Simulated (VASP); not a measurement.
# BeZn3Se4 (P-43m) in VASP: notebook, part 2 of 2

VASP 6.6.1. The steps go on from the part before.

### 4 Single point, PBE

This run uses another cell than the first one, of 21.84 Å³/atom.

The input, INCAR:

```
SYSTEM = BeZn3Se4
PREC = Accurate
ENCUT = 600
EDIFF = 1E-6
ISMEAR = 0
SIGMA = 0.15
LREAL = .False.
LASPH = .True.
NELM = 120
ALGO = Normal
ISIF = 2
LWAVE = .False.
LCHARG = .False.
GGA = PE
NBANDS = 41
GGA_COMPAT = .False.
```

The input, KPOINTS:

```
regular mesh
0
Gamma
  2 2 2
  0 0 0
```

The input, POSCAR:

```
BeZn3Se4
1.0
    5.5905067864      0.0000000000      0.0000000000
    0.0000000000      5.5905067864      0.0000000000
    0.0000000000      0.0000000000      5.5905067864
Be Zn Se
1 3 4
Direct
    0.0000000000      0.0000000000      0.0000000000
    0.0000000000      0.5000000000      0.5000000000
    0.5000000000      0.0000000000      0.5000000000
    0.5000000000      0.5000000000      0.0000000000
    0.7642029250      0.7642029250      0.2357970750
    0.7642029250      0.2357970750      0.7642029250
    0.2357970750      0.7642029250      0.7642029250
    0.2357970750      0.2357970750      0.2357970750
```

Potentials or basis: VASP PAW PBE potentials, release 64 (Be, Zn, Se).

The run is started by

```bash
> cat potpaw_PBE.64/Be/POTCAR potpaw_PBE.64/Zn/POTCAR potpaw_PBE.64/Se/POTCAR > POTCAR
> mpirun -np 1 vasp_std > vasp.out
```

OUTCAR:

```text
SYSTEM = BeZn3Se4
   PREC = Accurate
   ENCUT = 600
   EDIFF = 1E-6
   ISMEAR = 0
   LREAL = .False.
   LASPH = .True.
   NELM = 120
   ISIF = 2
   GGA = PE

 ion  position               nearest neighbor table
   1  0.000  0.000  0.000-   5 2.28   6 2.28   7 2.28   8 2.28
   2  0.000  0.500  0.500-   5 2.47   6 2.47   7 2.47   8 2.47
   3  0.500  0.000  0.500-   5 2.47   6 2.47   7 2.47   8 2.47
   4  0.500  0.500  0.000-   5 2.47   6 2.47   7 2.47   8 2.47
   5  0.764  0.764  0.236-   1 2.28   2 2.47   3 2.47   4 2.47
   6  0.764  0.236  0.764-   1 2.28   2 2.47   3 2.47   4 2.47
   7  0.236  0.764  0.764-   1 2.28   2 2.47   3 2.47   4 2.47
   8  0.236  0.236  0.236-   1 2.28   2 2.47   3 2.47   4 2.47

  LATTYP: Found a simple cubic cell.
 ALAT       =     5.5905067864

  Lattice vectors:

 A1 = (   5.5905067864,   0.0000000000,   0.0000000000)
 A2 = (   0.0000000000,   5.5905067864,   0.0000000000)
 A3 = (   0.0000000000,   0.0000000000,   5.5905067864)

Analysis of symmetry for initial positions (statically):
=====================================================================
 Subroutine PRICEL returns:
 Original cell was already a primitive cell.
[... 171 lines left out ...]
      1     -11.4179      2.00000
      2     -10.2483      2.00000
      3     -10.2483      2.00000
      4     -10.2483      2.00000
      5      -4.6229      2.00000
      6      -4.6118      2.00000
[... 165 lines left out ...]
     40       7.9898      0.00000
     41       8.4985      0.00000

------------------------ aborting loop because EDIFF is reached ----------------------------------------

  FORCE on cell =-STRESS in cart. coord.  units (eV):
  Direction    XX          YY          ZZ          XY          YZ          ZX
  --------------------------------------------------------------------------------------
  -------------------------------------------------------------------------------------
  Total        0.6127122      0.6127122      0.6127122      0.0000000     -0.0000000     -0.0000000
  in kB        5.6184119      5.6184119      5.6184119      0.0000000     -0.0000000     -0.0000000
  external PRESSURE =       5.6184119 kB  Pullay stress =       0.0000000 kB

 VOLUME and BASIS-vectors are now :
 -----------------------------------------------------------------------------
  energy-cutoff  :      600.00
  volume of cell :      174.72
      direct lattice vectors                 reciprocal lattice vectors
     5.590506786  0.000000000  0.000000000     0.178874660  0.000000000  0.000000000
     0.000000000  5.590506786  0.000000000     0.000000000  0.178874660  0.000000000
     0.000000000  0.000000000  5.590506786     0.000000000  0.000000000  0.178874660

 POSITION                                       TOTAL-FORCE (eV/Angst)
 -----------------------------------------------------------------------------------
      0.00000      0.00000      0.00000         0.000000     -0.000000     -0.000000
      0.00000      2.79525      2.79525         0.000000     -0.000000     -0.000000
      2.79525      0.00000      2.79525         0.000000     -0.000000     -0.000000
      2.79525      2.79525      0.00000         0.000000     -0.000000     -0.000000
      4.27228      4.27228      1.31823         0.020904      0.020904     -0.020904
      4.27228      1.31823      4.27228         0.020904     -0.020904      0.020904
      1.31823      4.27228      4.27228        -0.020904      0.020904      0.020904
      1.31823      1.31823      1.31823        -0.020904     -0.020904     -0.020904
 -----------------------------------------------------------------------------------
    total drift:                                0.000000      0.000000      0.000000

  FREE ENERGIE OF THE ION-ELECTRON SYSTEM (eV)
  ---------------------------------------------------
  free  energy   TOTEN  =       -26.5288618962 eV

  energy  without entropy=      -26.5288618962  energy(sigma->0) =      -26.52886190
```

OSZICAR:

```text
N       E                     dE             d eps       ncg     rms          rms(c)
DAV:   1     0.488606341002E+03    0.48861E+03   -0.29935E+04   328   0.180E+03
DAV:   2     0.347713206351E+02   -0.45384E+03   -0.43004E+03   328   0.403E+02
DAV:   3    -0.251676435209E+02   -0.59939E+02   -0.58484E+02   373   0.139E+02
DAV:   4    -0.277302386392E+02   -0.25626E+01   -0.25490E+01   390   0.275E+01
DAV:   5    -0.277578930422E+02   -0.27654E-01   -0.27628E-01   375   0.281E+00    0.850E+00
DAV:   6    -0.265663951096E+02    0.11915E+01   -0.25583E+00   469   0.354E+01    0.658E+00
DAV:   7    -0.265225197891E+02    0.43875E-01   -0.16488E+00   373   0.588E+00    0.275E+00
DAV:   8    -0.265259953820E+02   -0.34756E-02   -0.52923E-02   396   0.239E+00    0.933E-01
DAV:   9    -0.265282586491E+02   -0.22633E-02   -0.12511E-02   390   0.149E+00    0.148E-01
DAV:  10    -0.265285163261E+02   -0.25768E-03   -0.20536E-03   404   0.548E-01    0.792E-02
DAV:  11    -0.265288363159E+02   -0.31999E-03   -0.70927E-04   364   0.137E-01    0.163E-02
DAV:  12    -0.265288547330E+02   -0.18417E-04   -0.29162E-05   397   0.438E-02    0.911E-03
DAV:  13    -0.265288611123E+02   -0.63793E-05   -0.17121E-05   348   0.282E-02    0.462E-03
DAV:  14    -0.265288618962E+02   -0.78398E-06   -0.11640E-06   250   0.117E-02
   1 F= -.26528862E+02 E0= -.26528862E+02  d E =-.428580E-10
```

stdout:

```text
POSCAR found type information on POSCAR BeZnSe
 POSCAR found :  3 types and       8 ions
 scaLAPACK will be used
 LDA part: xc-table for (Slater+PW92), standard interpolation
 POSCAR, INCAR and KPOINTS ok, starting setup
 FFT: planning ... GRIDC
 FFT: planning ... GRID_SOFT
 FFT: planning ... GRID
 WAVECAR not read
 entering main loop
```

Wall time 42 s (1 thread of Intel Xeon 8481C, shared host); peak memory 0.33 GiB.

What came out:

```
Free energy            : -26.5289 eV
Pressure               : 0.6 GPa
Largest force          : 0.036 eV/Å
Band gap on the k mesh : 1.75 eV
```

Forces in eV/Å, atoms in the order of the input:
```
Be   0.000  0.000  0.000
Zn   0.000  0.000  0.000
Zn   0.000  0.000  0.000
Zn   0.000  0.000  0.000
Se   0.021  0.021 -0.021
Se   0.021 -0.021  0.021
Se  -0.021  0.021  0.021
Se  -0.021 -0.021 -0.021
```

Levels at points of the mesh, in eV from the valence-band top:
```tsv
k point	band 27	band 28	band 29	band 30	band 31	band 32	band 33	band 34	band 35	band 36
(0.00, 0.00, 0.00)	-2.02	-2.02	0.00	0.00	0.00	1.75	2.99	2.99	2.99	3.21
(0.50, 0.00, 0.00)	-2.60	-1.42	-1.42	-0.99	-0.99	3.70	3.97	4.22	4.28	5.57
(0.50, 0.50, 0.00)	-2.32	-1.08	-1.08	-0.96	-0.44	3.57	4.48	4.48	4.72	5.98
(0.50, 0.50, 0.50)	-0.68	-0.68	-0.68	-0.60	-0.60	2.60	2.60	2.60	3.32	5.91
```

Caveat: the k points lie up to 0.56 Å⁻¹ apart.

### 5 Summary

| cell | gap on the mesh (eV) | pressure (GPa) | largest force (eV/Å) |
| --- | --- | --- | --- |
| a = 5.600 Å, 8 atoms, atomic positions A | 1.73 | 0.2 | 0.02 |
| a = 5.835 Å, 8 atoms, atomic positions B | 1.35 | 0.5 | 0.04 |
| a = 5.591 Å, 8 atoms, atomic positions C | 1.75 | 0.6 | 0.04 |

Alike in all rows: task single point; level PBE; potentials or basis VASP PAW PBE potentials, release 64 (Be, Zn, Se); no spin polarisation; k mesh 2 × 2 × 2; cutoff (eV) 600; smearing gaussian 0.15 eV.

Caveats: all runs use coarse meshes.

Absolute energies hang on the potentials; compare differences alone.
